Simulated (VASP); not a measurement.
# Mg3Te2O (P-6m2) in VASP: single point with PBE

Aim: the single point of Mg3Te2O with PBE.

Everything below comes from runs of VASP 6.6.1. Logs are shortened: lines on timing, memory, paths and dates and some standing lists are left out, and cuts for length are marked.

**1. The cell of the first run**

Symmetry: P-6m2, No. 187, hexagonal system. The conventional cell has a = 6.124 Å, b = 6.124 Å, c = 7.050 Å, α = 90.00°, β = 90.00°, γ = 120.00°. Mg (site symmetry mm2) has 1 O at 1.86 Å within 2.5 Å. Within 3.9 Å of Te (site symmetry 3m) lie 1 Te at 2.79 Å and 6 Mg at 3.37 Å and 3 O at 3.80 Å. O (site symmetry -6m2) has 3 Mg at 1.86 Å within 2.5 Å.

The cell was generated, and may not be a known phase.

**2. Single point, PBE**

INCAR

```
  ALGO = Normal
  EDIFF = 1E-6
  ENCUT = 600
  GGA = PE
  GGA_COMPAT = False
  ISIF = 2
  ISMEAR = 0
  LASPH = True
  LCHARG = True
  LELF = True
  LREAL = False
  LVHAR = True
  LWAVE = False
  NBANDS = 21
  NELM = 120
  PREC = Accurate
  SIGMA = 0.15
```

KPOINTS

```
k-points
0
Gamma
  3 3 2
```

POSCAR

```
Mg3Te2O
1.0
    6.1235281548      0.0000000000      0.0000000000
   -3.0617640774      5.3031309428      0.0000000000
    0.0000000000      0.0000000000      7.0502022398
Mg Te O
3 2 1
Direct
    0.4910029302      0.5089970698      0.0000000000
    0.4910029302      0.9820058603      0.0000000000
    0.0179941397      0.5089970698      0.0000000000
    0.0000000000      0.0000000000      0.8021910183
    0.0000000000      0.0000000000      0.1978089817
    0.6666666667      0.3333333333      0.0000000000
```

Potentials or basis: VASP PAW PBE potentials, release 64 (Mg, Te, O).

On the command line:

```
cat potpaw_PBE.64/Mg/POTCAR potpaw_PBE.64/Te/POTCAR potpaw_PBE.64/O/POTCAR > POTCAR
mpirun -np 1 vasp_std > vasp.out
```

OUTCAR:

```text
EDIFF = 1E-6
   ENCUT = 600
   GGA = PE
   ISIF = 2
   ISMEAR = 0
   LASPH = True
   LREAL = False
   NELM = 120
   PREC = Accurate

 ion  position               nearest neighbor table
   1  0.491  0.509  0.000-   6 1.86   2 2.90   3 2.90   2 3.23   3 3.23   4 3.37   5 3.37   4 3.37
                             5 3.37
   2  0.491  0.982  0.000-   6 1.86   3 2.90   1 2.90   1 3.23   3 3.23   4 3.37   5 3.37   5 3.37
                             4 3.37
   3  0.018  0.509  0.000-   6 1.86   2 2.90   1 2.90   2 3.23   1 3.23   4 3.37   5 3.37   5 3.37
                             4 3.37
   4  0.000  0.000  0.802-   5 2.79   3 3.37   2 3.37   1 3.37   1 3.37   3 3.37   2 3.37
   5  0.000  0.000  0.198-   4 2.79   3 3.37   2 3.37   1 3.37   1 3.37   3 3.37   2 3.37
   6  0.667  0.333  0.000-   2 1.86   3 1.86   1 1.86

  LATTYP: Found a hexagonal cell.
 ALAT       =     6.1235281548
 C/A-ratio  =     1.1513300930

  Lattice vectors:

 A1 = (   6.1235281548,   0.0000000000,   0.0000000000)
 A2 = (  -3.0617640774,   5.3031309428,   0.0000000000)
 A3 = (   0.0000000000,   0.0000000000,   7.0502022398)

Analysis of symmetry for initial positions (statically):
=====================================================================
 Subroutine PRICEL returns:
 Original cell was already a primitive cell.

 Routine SETGRP: Setting up the symmetry group for a
 hexagonal supercell.

 Subroutine GETGRP returns: Found 12 space group operations
 (whereof 12 operations were pure point group operations)
 out of a pool of 24 trial point group operations.

The static configuration has the point symmetry D_3h.

Analysis of symmetry for dynamics (positions and initial velocities):
=====================================================================
 Subroutine PRICEL returns:
 Original cell was already a primitive cell.

 Routine SETGRP: Setting up the symmetry group for a
 hexagonal supercell.

 Subroutine GETGRP returns: Found 12 space group operations
 (whereof 12 operations were pure point group operations)
 out of a pool of 24 trial point group operations.

The dynamic configuration has the point symmetry D_3h.

 Subroutine INISYM returns: Found 12 space group operations
 (whereof 12 operations are pure point group operations),
 and found     1 'primitive' translations

[... 81 lines left out ...]
   ENCUT  =  600.0 eV  44.10 Ry    6.64 a.u.  12.23 12.23 14.08*2*pi/ulx,y,z
   NELM   =    120;   NELMIN=  2; NELMDL= -5     # of ELM steps
   EDIFF  = 0.1E-05   stopping-criterion for ELM
   LREAL  =      F    real-space projection
   EDIFFG = 0.1E-04   stopping-criterion for IOM
   NSW    =      0    number of steps for IOM
   IBRION =     -1    ionic relax: 0-MD 1-quasi-New 2-CG
   NFREE  =      0    steps in history (QN), initial steepest desc. (CG)
   ISIF   =      2    stress and relaxation
   ISYM   =      2    0-nonsym 1-usesym 2-fastsym
   POTIM  = 0.5000    time-step for ionic-motion
   TEBEG  =    0.0;   TEEND  =   0.0 temperature during run
   PSTRESS=    0.0 pullay stress
   NELECT =      24.0000    total number of electrons
   NUPDOWN=      -1.0000    fix difference up-down
   EMIN   =  10.00;   EMAX   =-10.00  energy-range for DOS
   EFERMI =   0.00;   METHOD = LEGACY
   ISMEAR =     0;   SIGMA  =   0.15  broadening in eV -4-tet -1-fermi 0-gaus
   EFERMI_NEDOS =   21; number of points for ismear=-14 and -15
   IALGO  =     38    algorithm
   IMIX   =      4    mixing-type and parameters
     AMIX     =   0.40;   BMIX     =  1.00
     AMIX_MAG =   1.60;   BMIX_MAG =  1.00
  volume/ion in A,a.u.               =      38.16       257.50
  Fermi-wavevector in a.u.,A,eV,Ry     =   0.771910  1.458698  8.106965  0.595845
  Thomas-Fermi vector in A             =   1.873429
   LORBIT       =      0    0 simple, 1 ext, 2 COOP (PROOUT), +10 PAW based schemes
   GGA     = PE    functional components
   LHFCALC =     F    Hartree Fock is set to
   AEXX    =    0.0000 exact exchange contribution
   IVDW    =     0    specifies the selected vdW correction
   LEPSILON=     F    determine dielectric tensor
   LRPA    =     F    only Hartree local field effects (RPA)
 non-spin polarized calculation
 Gauss-broadening in eV      SIGMA  =   0.15
  energy-cutoff  :      600.00
  volume of cell :      228.95
 maximum number of plane-waves:      7673
 NGX is ok and might be reduce to    50

 number of electron      24.0000002 magnetization

 Free energy of the ion-electron system (eV)
  ---------------------------------------------------
  ext. energy  EPLUGINS =         0.00000000
  ---------------------------------------------------
  free energy    TOTEN  =       -20.67832904 eV

  energy without entropy =      -20.67832820  energy(sigma->0) =      -20.67832862

 E-fermi :   0.8480     XC(G=0):  -6.4574

 val. band max:        0.3710512912   @ k =   0.3333   0.3333   0.5000
 cond. band min:       1.3147102997   @ k =   0.0000   0.0000   0.5000
 fundamental gap:      0.9436590085
 Fermi energy:         0.8480317749

 k-point     1 :       0.0000    0.0000    0.0000
  band No.  band energies     occupation
      1     -16.7213      2.00000
      2     -11.0776      2.00000
      3      -8.7336      2.00000
      4      -3.3673      2.00000
      5      -3.3673      2.00000
      6      -3.0440      2.00000
[... 133 lines left out ...]
     20       6.2117      0.00000
     21       7.0147      0.00000

------------------------ aborting loop because EDIFF is reached ----------------------------------------

  FORCE on cell =-STRESS in cart. coord.  units (eV):
  Direction    XX          YY          ZZ          XY          YZ          ZX
  --------------------------------------------------------------------------------------
  -------------------------------------------------------------------------------------
  Total       -0.0560138     -0.0560138      0.6582944      0.0000000      0.0000000      0.0000000
  in kB       -0.3919855     -0.3919855      4.6067551      0.0000000      0.0000000      0.0000000
  external PRESSURE =       1.2742614 kB  Pullay stress =       0.0000000 kB

 VOLUME and BASIS-vectors are now :
 -----------------------------------------------------------------------------
  energy-cutoff  :      600.00
  volume of cell :      228.95
      direct lattice vectors                 reciprocal lattice vectors
     6.123528155  0.000000000  0.000000000     0.163304548  0.094283925  0.000000000
    -3.061764077  5.303130943  0.000000000     0.000000000  0.188567850  0.000000000
     0.000000000  0.000000000  7.050202240     0.000000000  0.000000000  0.141839903

 POSITION                                       TOTAL-FORCE (eV/Angst)
 -----------------------------------------------------------------------------------
      1.44824      2.69928      0.00000        -0.014652      0.008460     -0.000000
      0.00000      5.20771      0.00000        -0.000000     -0.016919     -0.000000
     -1.44824      2.69928      0.00000         0.014652      0.008460     -0.000000
      0.00000      0.00000      5.65561        -0.000000      0.000000     -0.027448
      0.00000      0.00000      1.39459        -0.000000      0.000000      0.027448
      3.06176      1.76771      0.00000        -0.000000     -0.000000      0.000000
 -----------------------------------------------------------------------------------
    total drift:                               -0.000000      0.000000      0.000000

  FREE ENERGIE OF THE ION-ELECTRON SYSTEM (eV)
  ---------------------------------------------------
  free  energy   TOTEN  =       -20.6783290353 eV

  energy  without entropy=      -20.6783282031  energy(sigma->0) =      -20.67832862
```

Wall time 57 s (1 thread of Intel Xeon 8481C, shared host); peak memory 0.38 GiB.

Results:

```
Free energy            : -20.6783 eV
Pressure               : 0.1 GPa
Largest force          : 0.027 eV/Å
Band gap on the k mesh : 0.94 eV (least direct gap 1.03 eV)
```

Forces on the atoms (eV/Å):
```
Mg  -0.015  0.008  0.000
Mg   0.000 -0.017  0.000
Mg   0.015  0.008  0.000
Te   0.000  0.000 -0.027
Te   0.000  0.000  0.027
O    0.000  0.000  0.000
```

Stress tensor (GPa, compression positive):
```
-0.04  0.00  0.00
 0.00 -0.04  0.00
 0.00  0.00  0.46
```

Levels at points of the mesh, in eV from the valence-band top:
| k point | band 9 | band 10 | band 11 | band 12 | band 13 | band 14 | band 15 | band 16 |
| --- | --- | --- | --- | --- | --- | --- | --- | --- |
| (0.00, 0.00, 0.00) | -2.23 | -1.63 | -0.39 | -0.39 | 2.61 | 2.76 | 2.76 | 3.10 |
| (0.00, 0.00, 0.50) | -2.25 | -1.55 | -0.58 | -0.58 | 0.94 | 2.42 | 2.86 | 2.86 |

Caveat: the k points lie up to 0.45 Å⁻¹ apart; spin-orbit coupling is left out, which moves the levels of the heavy elements.
